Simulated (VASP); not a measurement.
Set up this calculation in VASP 6.6.1, as the native input.

| Property | Result |
| --- | --- |
| Task | single point |
| Functional | LDA |
| Potentials or basis | VASP PAW LDA potentials, release 64 (Mg, S) |
| Cutoff | 600 eV |
| k mesh | 4 × 4 × 4 |
| Occupations | gaussian, width 0.1 eV |
| Spin | no spin polarisation |
| Dipole correction | no |
| Further INCAR settings | ALGO = Normal; EDIFF = 1e-06; NBANDS = 16 |

The structure of MgS lies in POSCAR:

```
MgS
1.0
    3.9652132767      0.0000000000      0.0000000000
    0.0000000000      5.6076583936      0.0000000000
    0.0000000000      0.0000000000      3.9437926211
Mg S
2 2
Direct
    0.0000000000      0.0000000000      0.0000000000
    0.5000000000      0.5000000000      0.5000000000
    0.0000000000      0.2500000000      0.5000000000
    0.5000000000      0.7500000000      0.0000000000
```

One way to write it, as run:

INCAR

```
SYSTEM = MgS
PREC = Accurate
ENCUT = 600
EDIFF = 1E-6
ISMEAR = 0
SIGMA = 0.1
LREAL = .FALSE.
LASPH = .TRUE.
NELM = 120
ALGO = Normal
ISIF = 2
LWAVE = .FALSE.
LCHARG = .TRUE.
LELF = .TRUE.
LVHAR = .TRUE.
NBANDS = 16
GGA_COMPAT = .FALSE.
```

KPOINTS

```
Automatic mesh
0
G
  4 4 4
  0 0 0
```

Potentials or basis: VASP PAW LDA potentials, release 64 (Mg, S).

Launch:

```console
$ cat potpaw_LDA.64/Mg/POTCAR potpaw_LDA.64/S/POTCAR > POTCAR
$ mpirun -np 1 vasp_std > vasp.out
```

Results of the run:

The pressure is -0.4 GPa and the largest force is 0.036 eV/Å. The band gap on the k mesh is 3.35 eV.

It took 37 s on 1 thread of Intel Xeon 8481C, with other jobs on the host, peak memory 0.19 GiB.
